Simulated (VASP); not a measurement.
# Hf3Si4O16 (a cell with a defect) in VASP: further runs, part 2 of 2

VASP 6.6.1. The steps go on from the part before.

## (3) Single point, PBE

The input, INCAR:

```
PREC = Accurate
ENCUT = 520
EDIFF = 1E-6
ISMEAR = -1
SIGMA = 0.01
LREAL = F
LASPH = T
NELM = 120
ALGO = Normal
ISIF = 2
LWAVE = F
LCHARG = F
GGA = PE
NBANDS = 88
NELECT = 146.0
GGA_COMPAT = F
```

The input, KPOINTS:

```
Automatic mesh
0
Gamma
  1 1 1
  0.25 0.25 0.25
```

The input, POSCAR:

```
Hf3Si4O16
1.0
    6.6465279200      0.0000000000      0.0000000000
    0.0000000000      6.6465279200      0.0000000000
    0.0000000000      0.0000000000      6.0147349600
Hf Si O
3 4 16
Direct
   -0.0000325051     -0.0002931403      0.0179476828
   -0.4996761276      0.5001596642      0.4860222559
    0.5008912603     -0.0007809435      0.7519857810
    0.0000377404      0.5000199075      0.7519976653
    0.5000602618      0.0000210361      0.2519820837
    0.0004334620      0.0002711478      0.4955335560
    0.4998271459      0.4997312452      0.0084495073
    0.0003960102      0.8184449318      0.3191624813
    0.5007016436      0.3077783973      0.8311525540
    0.2085070229      0.5002667813      0.6068552186
    0.6811092961      0.0002419692      0.0718975506
    0.3193449768      0.0003769856      0.0713856234
    0.7920546190      0.5004415474      0.6058552996
    0.0005860162      0.1820700989      0.3193310065
    0.5006466757      0.6924116350      0.8320230584
    0.3180006385      0.4996306591      0.1846747506
    0.8077437516     -0.0004818265      0.6719715199
   -0.0003458625      0.7080509418      0.8982293833
    0.4996766625      0.1807301331      0.4326058018
   -0.0000459362      0.2915613033      0.8971445308
    0.4999452833      0.8189719014      0.4320671843
    0.1924319906     -0.0006713631      0.6728219136
    0.6816208349      0.4997173974      0.1848616421
```

Potentials or basis: VASP PAW PBE potentials, release 64 (Hf_pv, Si, O).

Command:

```bash
$ cat potpaw_PBE.64/Hf_pv/POTCAR potpaw_PBE.64/Si/POTCAR potpaw_PBE.64/O/POTCAR > POTCAR
$ mpirun -np 1 vasp_std > vasp.out
```

OUTCAR:

```text
PREC = Accurate
   ENCUT = 520
   EDIFF = 1E-6
   ISMEAR = -1
   LREAL = F
   LASPH = T
   NELM = 120
   ISIF = 2
   GGA = PE
   NELECT = 146.0

 ion  position               nearest neighbor table
   1  1.000  1.000  0.018-  18 2.07  20 2.07  11 2.14  12 2.15   8 2.18  14 2.18  22 2.44  17 2.44
                             6 2.87   6 3.14   3 3.68   3 3.69
   2  0.500  0.500  0.486-  13 2.07  10 2.07  21 2.14  19 2.15  23 2.18  16 2.18   9 2.44  15 2.44
                             7 2.87   7 3.14   3 3.68   3 3.69
   3  0.501  0.999  0.752-  15 2.10  17 2.10  22 2.10   9 2.11  11 2.27  21 2.27  19 2.27  12 2.27
                             5 3.01   5 3.01   2 3.68   1 3.68   1 3.69   2 3.69
   4  0.000  0.500  0.752-  20 1.64  10 1.64  13 1.64  18 1.64
   5  0.500  0.000  0.252-  11 1.62  21 1.62  12 1.62  19 1.62   3 3.01   3 3.01
   6  0.000  0.000  0.496-  14 1.61   8 1.61  22 1.66  17 1.66   1 2.87   1 3.14
   7  0.500  0.500  0.008-  16 1.61  23 1.61   9 1.66  15 1.66   2 2.87   2 3.14
   8  0.000  0.818  0.319-   6 1.61   1 2.18
   9  0.501  0.308  0.831-   7 1.66   3 2.11   2 2.44
  10  0.209  0.500  0.607-   4 1.64   2 2.07
  11  0.681  0.000  0.072-   5 1.62   1 2.14   3 2.27
  12  0.319  0.000  0.071-   5 1.62   1 2.15   3 2.27
[... 228 lines left out ...]
      3     -28.0185      2.00000
      4     -27.3718      2.00000
      5     -27.3674      2.00000
      6     -27.2021      2.00000
[... 341 lines left out ...]
     84       9.4337      0.00000
     85       9.8156      0.00000
 [bands above 85 left out]

------------------------ aborting loop because EDIFF is reached ----------------------------------------

  FORCE on cell =-STRESS in cart. coord.  units (eV):
  Direction    XX          YY          ZZ          XY          YZ          ZX
  --------------------------------------------------------------------------------------
  -------------------------------------------------------------------------------------
  Total       36.0855062     36.0835893     33.0150907      0.0042399     -0.0121739     -0.0071331
  in kB      217.5891435    217.5775848    199.0750877      0.0255661     -0.0734064     -0.0430113
  external PRESSURE =     211.4139387 kB  Pullay stress =       0.0000000 kB

 VOLUME and BASIS-vectors are now :
 -----------------------------------------------------------------------------
  energy-cutoff  :      520.00
  volume of cell :      265.71
      direct lattice vectors                 reciprocal lattice vectors
     6.646527920  0.000000000  0.000000000     0.150454495  0.000000000  0.000000000
     0.000000000  6.646527920  0.000000000     0.000000000  0.150454495  0.000000000
     0.000000000  0.000000000  6.014734960     0.000000000  0.000000000  0.166258365

 POSITION                                       TOTAL-FORCE (eV/Angst)
 -----------------------------------------------------------------------------------
      6.64631      6.64458      0.10795         0.050674      0.019417      0.048522
      3.32542      3.32433      2.92330        -0.016749     -0.053267     -0.045428
      3.32919      6.64134      4.52300        -0.086358      0.090664      0.000883
      0.00025      3.32340      4.52307         0.001918      0.008993      0.005360
      3.32366      0.00014      1.51561        -0.033257      0.035802      0.001566
      0.00288      0.00180      2.98050         0.024403     -0.025730      0.093767
[... 15 lines left out ...]
      1.27900      6.64207      4.04685         0.131783      0.011820      0.073147
      4.53041      3.32139      1.11189         0.013894      0.002822      0.148270
 -----------------------------------------------------------------------------------
    total drift:                                0.000806     -0.000056     -0.001053

  FREE ENERGIE OF THE ION-ELECTRON SYSTEM (eV)
  ---------------------------------------------------
  free  energy   TOTEN  =      -179.4292361022 eV

  energy  without entropy=     -179.4292361022  energy(sigma->0) =     -179.42923610
```

It took 5.1 min on 1 thread of Intel Xeon 8481C, shared host; peak memory 0.37 GiB.

What came out:

```yaml
Free_energy: -179.4292 eV
Largest_force: 0.218 eV/Å
```

Forces on the atoms (eV/Å):
```
Hf   0.051  0.019  0.049
Hf  -0.017 -0.053 -0.045
Hf  -0.086  0.091  0.001
Si   0.002  0.009  0.005
Si  -0.033  0.036  0.002
Si   0.024 -0.026  0.094
Si   0.021 -0.025 -0.088
O   -0.004 -0.012 -0.149
O   -0.011 -0.141 -0.076
O    0.204  0.011 -0.077
O    0.133 -0.009 -0.140
O   -0.111 -0.018 -0.116
O   -0.185 -0.002 -0.059
O   -0.009  0.014 -0.146
O   -0.013  0.117 -0.093
O   -0.009  0.008  0.143
O   -0.115  0.011  0.092
O    0.001  0.174  0.051
O    0.018  0.114  0.114
O   -0.013 -0.203  0.076
O    0.008 -0.131  0.141
O    0.132  0.012  0.073
O    0.014  0.003  0.148
```

Levels at points of the mesh, in eV from the Fermi level:
| k point | band 71 | band 72 | band 73 | band 74 | band 75 | band 76 |
| --- | --- | --- | --- | --- | --- | --- |
| (0.25, 0.25, 0.25) | -0.49 | -0.40 | -0.33 | 3.99 | 4.46 | 4.56 |

Caveat: the cell carries a net charge on a neutralising background, which shifts energy and pressure; the cell is charged against a uniform background, so pressure and absolute levels hang on convention; spin-orbit coupling is left out, which moves the levels of the heavy elements.

## (4) Single point, LDA

The input, INCAR:

```
PREC = Accurate
ENCUT = 520
EDIFF = 1E-6
ISMEAR = -1
SIGMA = 0.01
LREAL = False
LASPH = True
NELM = 120
ALGO = Normal
ISIF = 2
LWAVE = False
LCHARG = True
GGA = CA
LELF = True
LVHAR = True
NBANDS = 88
NELECT = 146.0
GGA_COMPAT = False
```

KPOINTS is that of step 3.

The input, POSCAR:

```
Hf3Si4O16
1.0
    6.6465279200      0.0000000000      0.0000000000
    0.0000000000      6.6465279200      0.0000000000
    0.0000000000      0.0000000000      6.0147349600
Hf Si O
3 4 16
Direct
   -0.0002085000      0.0006001000      0.0002152700
    0.0002265400      0.4996510700      0.2663139900
    0.5007405800      0.0001620900      0.7341150500
    0.0009489100      0.5000860400      0.7438258700
    0.5003089100     -0.0005497200      0.2566027000
    0.0006175400     -0.0002253800      0.5002136500
    0.5005460400      0.4998437000      0.0002129700
    0.0009358300      0.8190476800      0.3196449300
    0.5009987800      0.2918068500      0.8540026100
    0.1827103800      0.5001487700      0.5675655300
    0.6930856700      0.0002923500      0.0803239000
    0.3083460100      0.0004229200      0.0794163700
    0.8190874400      0.5000522900      0.5674676800
    0.0007122600      0.1808415400      0.3201532600
    0.5007463400      0.7083841200      0.8551693300
    0.2919987000      0.4996402600      0.1452492500
    0.8195502900     -0.0003389800      0.6802767700
   -0.0000164000      0.6920518600      0.9210116900
    0.5003539500      0.1813060600      0.4329673400
    0.0000944000      0.3073131500      0.9201059100
    0.5002460000      0.8176836300      0.4328578800
    0.1813431700     -0.0005445300      0.6807815500
    0.7085779500      0.4993957000      0.1464298800
```

Potentials or basis: VASP PAW LDA potentials, release 64 (Hf_pv, Si, O).

Command:

```bash
$ cat potpaw_LDA.64/Hf_pv/POTCAR potpaw_LDA.64/Si/POTCAR potpaw_LDA.64/O/POTCAR > POTCAR
$ mpirun -np 1 vasp_std > vasp.out
```

It took 4.6 min on 1 thread of Intel Xeon 8481C, shared host; peak memory 0.3 GiB.

Results (log left out):

```yaml
Free_energy: -198.6103 eV
Largest_force: 0.548 eV/Å
```

Forces in eV/Å, atoms in the order of the input:
```
Hf   0.086 -0.086  0.000
Hf   0.017  0.050  0.047
Hf  -0.050 -0.018 -0.047
Si  -0.030  0.018  0.047
Si  -0.018  0.029 -0.047
Si   0.029 -0.030  0.000
Si   0.004 -0.005  0.000
O   -0.017 -0.002 -0.175
O   -0.001 -0.289  0.056
O   -0.517 -0.006 -0.171
O    0.096 -0.010 -0.146
O   -0.124 -0.011 -0.126
O    0.518 -0.002 -0.177
O   -0.006  0.019 -0.203
O    0.013  0.305  0.029
O   -0.304 -0.013 -0.029
O   -0.018  0.007  0.203
O    0.010  0.123  0.126
O    0.002 -0.518  0.177
O    0.011 -0.097  0.146
O    0.006  0.517  0.171
O    0.002  0.017  0.175
O    0.289  0.001 -0.056
```

Levels at points of the mesh, in eV from the Fermi level:
| k point | band 69 | band 70 | band 71 | band 72 | band 73 | band 74 | band 75 | band 76 | band 77 | band 78 |
| --- | --- | --- | --- | --- | --- | --- | --- | --- | --- | --- |
| (0.25, 0.25, 0.25) | -0.65 | -0.57 | -0.45 | -0.37 | -0.30 | 3.91 | 4.36 | 4.48 | 4.60 | 4.65 |

Caveat: the cell carries a net charge on a neutralising background, which shifts energy and pressure; the cell is charged against a uniform background, so pressure and absolute levels hang on convention; spin-orbit coupling is left out, which moves the levels of the heavy elements.
